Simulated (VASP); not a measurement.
# BN in VASP: single point with LDA

Aim: the single point of BN with LDA.

All numbers are computed with VASP 6.6.1; they aren't measurements. Logs are shortened: lines on timing, memory, paths and dates and some standing lists are left out, and cuts for length are marked.

**1. The cell of the first run**

The cell holds a slab with vacuum, 8 atoms: a = 2.498 Å, b = 2.498 Å, c = 25.954 Å, α = 90.00°, β = 90.00°, γ = 120.00°.

**2. Single point, LDA**

INCAR reads:

```
PREC = Accurate
ENCUT = 520
EDIFF = 1E-6
ISMEAR = -1
SIGMA = 0.05
LREAL = F
LASPH = T
NELM = 120
ALGO = Normal
ISIF = 2
LWAVE = F
LCHARG = F
LDIPOL = T
IDIPOL = 3
DIPOL = 0.5 0.5 0.500
NBANDS = 26
GGA_COMPAT = F
NELMDL = -8
```

KPOINTS reads:

```
regular mesh
0
Gamma
  6 6 1
```

POSCAR reads:

```
BN
1.0
    2.4982400000      0.0000000000      0.0000000000
   -1.2491200000      2.1635400000      0.0000000000
    0.0000000000      0.0000000000     25.9535500000
B N
4 4
Direct
    0.3333333333      0.6666666667      0.3082429957
    0.6666666667      0.3333333333      0.4360809986
    0.3333333333      0.6666666667      0.5639190014
    0.6666666667      0.3333333333      0.6917570043
    0.3333333333      0.6666666667      0.4360809986
    0.6666666667      0.3333333333      0.3082429957
    0.3333333333      0.6666666667      0.6917570043
    0.6666666667      0.3333333333      0.5639190014
```

Potentials or basis: VASP PAW LDA potentials, release 64 (B, N).

Started as:

```console
$ cat potpaw_LDA.64/B/POTCAR potpaw_LDA.64/N/POTCAR > POTCAR
$ mpirun -np 1 vasp_std > vasp.out
```

OUTCAR:

```text
PREC = Accurate
   ENCUT = 520
   EDIFF = 1E-6
   ISMEAR = -1
   LREAL = F
   LASPH = T
   NELM = 120
   ISIF = 2
   NELMDL = -8

 ion  position               nearest neighbor table
   1  0.333  0.667  0.308-   6 1.44   6 1.44   6 1.44
   2  0.667  0.333  0.436-   5 1.44   5 1.44   5 1.44
   3  0.333  0.667  0.564-   8 1.44   8 1.44   8 1.44
   4  0.667  0.333  0.692-   7 1.44   7 1.44   7 1.44
   5  0.333  0.667  0.436-   2 1.44   2 1.44   2 1.44
   6  0.667  0.333  0.308-   1 1.44   1 1.44   1 1.44
   7  0.333  0.667  0.692-   4 1.44   4 1.44   4 1.44
   8  0.667  0.333  0.564-   3 1.44   3 1.44   3 1.44

  LATTYP: Found a hexagonal cell.
 ALAT       =     2.4982400000
 C/A-ratio  =    10.3887336685

  Lattice vectors:

 A1 = (   2.4982400000,   0.0000000000,   0.0000000000)
 A2 = (  -1.2491200000,   2.1635400000,   0.0000000000)
 A3 = (   0.0000000000,   0.0000000000,  25.9535500000)

Analysis of symmetry for initial positions (statically):
=====================================================================
 Subroutine PRICEL returns:
 Original cell was already a primitive cell.

 Routine SETGRP: Setting up the symmetry group for a
 hexagonal supercell.

 Subroutine GETGRP returns: Found 12 space group operations
 (whereof 12 operations were pure point group operations)
 out of a pool of 24 trial point group operations.

The static configuration has the point symmetry D_3d.

Analysis of symmetry for dynamics (positions and initial velocities):
=====================================================================
 Subroutine PRICEL returns:
 Original cell was already a primitive cell.

 Routine SETGRP: Setting up the symmetry group for a
 hexagonal supercell.

 Subroutine GETGRP returns: Found 12 space group operations
 (whereof 12 operations were pure point group operations)
 out of a pool of 24 trial point group operations.

The dynamic configuration has the point symmetry D_3d.

 Subroutine INISYM returns: Found 12 space group operations
 (whereof 12 operations are pure point group operations),
 and found     1 'primitive' translations

----------------------------------------------------------------------------------------

                                     Primitive cell

  volume of cell :     140.2800

  direct lattice vectors                    reciprocal lattice vectors
     2.498240000  0.000000000  0.000000000     0.400281798  0.231102730  0.000000000
    -1.249120000  2.163540000  0.000000000     0.000000000  0.462205460  0.000000000
     0.000000000  0.000000000 25.953550000     0.000000000  0.000000000  0.038530374

  length of vectors
     2.498240000  2.498240602 25.953550000     0.462205571  0.462205460  0.038530374

  position of ions in fractional coordinates (direct lattice)
     0.333333333  0.666666667  0.308242996
     0.666666667  0.333333333  0.436080999
     0.333333333  0.666666667  0.563919001
     0.666666667  0.333333333  0.691757004
     0.333333333  0.666666667  0.436080999
     0.666666667  0.333333333  0.308242996
     0.333333333  0.666666667  0.691757004
     0.666666667  0.333333333  0.563919001

  ion indices of the primitive-cell ions
   primitive index   ion index
                 1           1
                 2           2
                 3           3
                 4           4
                 5           5
                 6           6
                 7           7
                 8           8

----------------------------------------------------------------------------------------

 KPOINTS: regular mesh

Automatic generation of k-mesh.
 Grid dimensions read from file:
 generate k-points for:    6    6    1

 Generating k-lattice:

  Cartesian coordinates                     Fractional coordinates (reciprocal lattice)
     0.066713633  0.038517122  0.000000000     0.166666667  0.000000000  0.000000000
     0.000000000  0.077034243  0.000000000     0.000000000  0.166666667  0.000000000
     0.000000000  0.000000000  0.038530374     0.000000000  0.000000000  1.000000000

  Length of vectors
     0.077034262  0.077034243  0.038530374

  Shift w.r.t. Gamma in fractional coordinates (k-lattice)
     0.000000000  0.000000000  0.000000000

 Subroutine IBZKPT returns following result:
 ===========================================

 Found      7 irreducible k-points:

 Following reciprocal coordinates:
            Coordinates               Weight
  0.000000  0.000000  0.000000      1.000000
  0.166667  0.000000  0.000000      6.000000
  0.333333  0.000000  0.000000      6.000000
  0.500000  0.000000  0.000000      3.000000
  0.166667  0.166667  0.000000      6.000000
  0.333333  0.166667  0.000000     12.000000
  0.333333  0.333333  0.000000      2.000000
   k-points           NKPTS =      7   k-points in BZ     NKDIM =      7   number of bands    NBANDS=     26
   number of dos      NEDOS =    301   number of ions     NIONS =      8
   total plane-waves  NPLWV =  78400
   dimension x,y,z NGX =    20 NGY =   20 NGZ =  196
   dimension x,y,z NGXF=    40 NGYF=   40 NGZF=  392
   ions per type =               4   4
   NGX,Y,Z   is equivalent  to a cutoff of  13.31, 13.31, 12.55 a.u.
   NGXF,Y,Z  is equivalent  to a cutoff of  26.62, 26.62, 25.11 a.u.
 SYSTEM =  unknown system
   PREC   = accura    normal or accurate (medium, high low for compatibility)
   ISTART =      0    job   : 0-new  1-cont  2-samecut
   ICHARG =      2    charge: 1-file 2-atom 10-const
   ISPIN  =      1    spin polarized calculation?
   LNONCOLLINEAR =      F non collinear calculations
   LSORBIT =      F    spin-orbit coupling
   LASPH  =      T    aspherical Exc in radial PAW
   ENCUT  =  520.0 eV  38.22 Ry    6.18 a.u.   4.65  4.65 48.26*2*pi/ulx,y,z
   NELM   =    120;   NELMIN=  2; NELMDL= -8     # of ELM steps
   EDIFF  = 0.1E-05   stopping-criterion for ELM
   LREAL  =      F    real-space projection
[... 7 lines left out ...]
   TEBEG  =    0.0;   TEEND  =   0.0 temperature during run
   PSTRESS=    0.0 pullay stress
   NELECT =      32.0000    total number of electrons
   NUPDOWN=      -1.0000    fix difference up-down
   EMIN   =  10.00;   EMAX   =-10.00  energy-range for DOS
   EFERMI =   0.00;   METHOD = LEGACY
   ISMEAR =    -1;   SIGMA  =   0.05  broadening in eV -4-tet -1-fermi 0-gaus
   EFERMI_NEDOS =   21; number of points for ismear=-14 and -15
   IALGO  =     38    algorithm
   IMIX   =      4    mixing-type and parameters
     AMIX     =   0.40;   BMIX     =  1.00
     AMIX_MAG =   1.60;   BMIX_MAG =  1.00
  volume/ion in A,a.u.               =      17.54       118.33
  Fermi-wavevector in a.u.,A,eV,Ry     =   1.000291  1.890275 13.613736  1.000581
  Thomas-Fermi vector in A             =   2.132637
   LORBIT       =      0    0 simple, 1 ext, 2 COOP (PROOUT), +10 PAW based schemes
   GGA     = CA    functional components
   LHFCALC =     F    Hartree Fock is set to
   AEXX    =    0.0000 exact exchange contribution
   IVDW    =     0    specifies the selected vdW correction
   LEPSILON=     F    determine dielectric tensor
   LRPA    =     F    only Hartree local field effects (RPA)
 non-spin polarized calculation
  energy-cutoff  :      520.00
  volume of cell :      140.28
 maximum number of plane-waves:      3817
 NGX is ok and might be reduce to    20

 number of electron      32.0000003 magnetization

 dipolmoment           0.000000      0.000000     -0.000000 electrons x Angstroem

 Free energy of the ion-electron system (eV)
  ---------------------------------------------------
  ext. energy  EPLUGINS =         0.00000000
  ---------------------------------------------------
  free energy    TOTEN  =       -77.10000516 eV

  energy without entropy =      -77.10000516  energy(sigma->0) =      -77.10000516

 E-fermi :  -0.7084     XC(G=0):  -5.7069

 val. band max:       -1.8772227203   @ k =   0.3333   0.3333   0.0000
 cond. band min:       2.2715268739   @ k =   0.5000   0.0000   0.0000
 fundamental gap:      4.1487495942
 Fermi energy:        -0.7083899856

 k-point     1 :       0.0000    0.0000    0.0000
  band No.  band energies     occupation
      1     -19.4849      2.00000
      2     -19.4046      2.00000
      3     -19.3066      2.00000
      4     -19.2288      2.00000
      5      -8.0707      2.00000
      6      -7.5711      2.00000
[... 18 lines left out ...]
     25       8.7177      0.00000
     26       9.6391      0.00000

 k-point     2 :       0.1667    0.0000    0.0000
  band No.  band energies     occupation
      1     -18.9462      2.00000
      2     -18.8709      2.00000
      3     -18.7792      2.00000
      4     -18.7065      2.00000
      5      -7.3278      2.00000
      6      -6.8474      2.00000
[... 18 lines left out ...]
     25       8.9850      0.00000
     26       9.2269      0.00000

 k-point     3 :       0.3333    0.0000    0.0000
  band No.  band energies     occupation
      1     -17.4859      2.00000
      2     -17.4273      2.00000
      3     -17.3571      2.00000
      4     -17.3024      2.00000
      5      -8.7417      2.00000
      6      -8.7206      2.00000
[... 18 lines left out ...]
     25       8.2276      0.00000
     26       8.4431      0.00000

 k-point     4 :       0.5000    0.0000    0.0000
  band No.  band energies     occupation
      1     -16.2506      2.00000
      2     -16.2297      2.00000
      3     -16.2071      2.00000
      4     -16.1920      2.00000
      5     -10.7706      2.00000
      6     -10.7547      2.00000
[... 18 lines left out ...]
     25      10.5321      0.00000
     26      10.8263      0.00000

 k-point     5 :       0.1667    0.1667    0.0000
  band No.  band energies     occupation
      1     -17.9341      2.00000
      2     -17.8692      2.00000
      3     -17.7907      2.00000
      4     -17.7292      2.00000
      5      -7.3554      2.00000
      6      -7.3527      2.00000
[... 18 lines left out ...]
     25       7.9960      0.00000
     26       9.4585      0.00000

 k-point     6 :       0.3333    0.1667    0.0000
  band No.  band energies     occupation
      1     -16.3742      2.00000
      2     -16.3370      2.00000
      3     -16.2939      2.00000
      4     -16.2617      2.00000
      5      -9.9551      2.00000
      6      -9.9346      2.00000
[... 18 lines left out ...]
     25      10.3592      0.00000
     26      10.4105      0.00000

 k-point     7 :       0.3333    0.3333    0.0000
  band No.  band energies     occupation
      1     -15.6171      2.00000
      2     -15.6171      2.00000
      3     -15.6114      2.00000
      4     -15.6114      2.00000
      5      -9.9424      2.00000
      6      -9.8985      2.00000
[... 18 lines left out ...]
     25      11.3198      0.00000
     26      11.6706      0.00000

------------------------ aborting loop because EDIFF is reached ----------------------------------------

 vacuum level on the upper side and lower side of the slab       (xc-potential included)        -0.200        -0.200

  FORCE on cell =-STRESS in cart. coord.  units (eV):
  Direction    XX          YY          ZZ          XY          YZ          ZX
  --------------------------------------------------------------------------------------
  -------------------------------------------------------------------------------------
  Total       -1.5958828     -1.5958838     -0.2542338      0.0000000      0.0000000      0.0000000
  in kB      -18.2270223    -18.2270340     -2.9036751      0.0000000      0.0000000      0.0000000
  external PRESSURE =     -13.1192438 kB  Pullay stress =       0.0000000 kB

 VOLUME and BASIS-vectors are now :
 -----------------------------------------------------------------------------
  energy-cutoff  :      520.00
  volume of cell :      140.28
      direct lattice vectors                 reciprocal lattice vectors
     2.498240000  0.000000000  0.000000000     0.400281798  0.231102730  0.000000000
    -1.249120000  2.163540000  0.000000000     0.000000000  0.462205460  0.000000000
     0.000000000  0.000000000 25.953550000     0.000000000  0.000000000  0.038530374

 POSITION                                       TOTAL-FORCE (eV/Angst)
 -----------------------------------------------------------------------------------
     -0.00000      1.44236      8.00000         0.000000     -0.000000      0.042581
      1.24912      0.72118     11.31785         0.000000      0.000000      0.000199
     -0.00000      1.44236     14.63570        -0.000000     -0.000000     -0.000199
      1.24912      0.72118     17.95355        -0.000000      0.000000     -0.042581
     -0.00000      1.44236     11.31785        -0.000000      0.000000     -0.000065
      1.24912      0.72118      8.00000        -0.000000     -0.000000     -0.024479
     -0.00000      1.44236     17.95355         0.000000      0.000000      0.024479
      1.24912      0.72118     14.63570         0.000000     -0.000000      0.000065
 -----------------------------------------------------------------------------------
    total drift:                                0.000000     -0.000000      0.000000

  FREE ENERGIE OF THE ION-ELECTRON SYSTEM (eV)
  ---------------------------------------------------
  free  energy   TOTEN  =       -77.1000051644 eV

  energy  without entropy=      -77.1000051644  energy(sigma->0) =      -77.10000516

 vacuum level on the upper side and lower side of the slab         4.134         4.134
```

Wall time 60 s (1 thread of Intel Xeon 8481C, shared host); peak memory 0.21 GiB.

Results:

| Quantity | Value |
| --- | --- |
| Free energy | -77.1000 eV |
| Largest force | 0.043 eV/Å |
| Band gap on the k mesh | 4.15 eV (least direct gap 4.56 eV) |

Forces on the atoms (eV/Å):
```
B    0.000  0.000  0.043
B    0.000  0.000  0.000
B    0.000  0.000  0.000
B    0.000  0.000 -0.043
N    0.000  0.000  0.000
N    0.000  0.000 -0.024
N    0.000  0.000  0.024
N    0.000  0.000  0.000
```

Levels at points of the mesh, in eV from the valence-band top:
```tsv
k point	band 14	band 15	band 16	band 17	band 18	band 19
(0.00, 0.00, 0.00)	-1.31	-1.31	-1.31	4.88	5.18	5.97
(0.50, 0.00, 0.00)	-1.10	-0.76	-0.52	4.15	4.41	4.86
```

Caveat: the k points lie up to 0.48 Å⁻¹ apart.
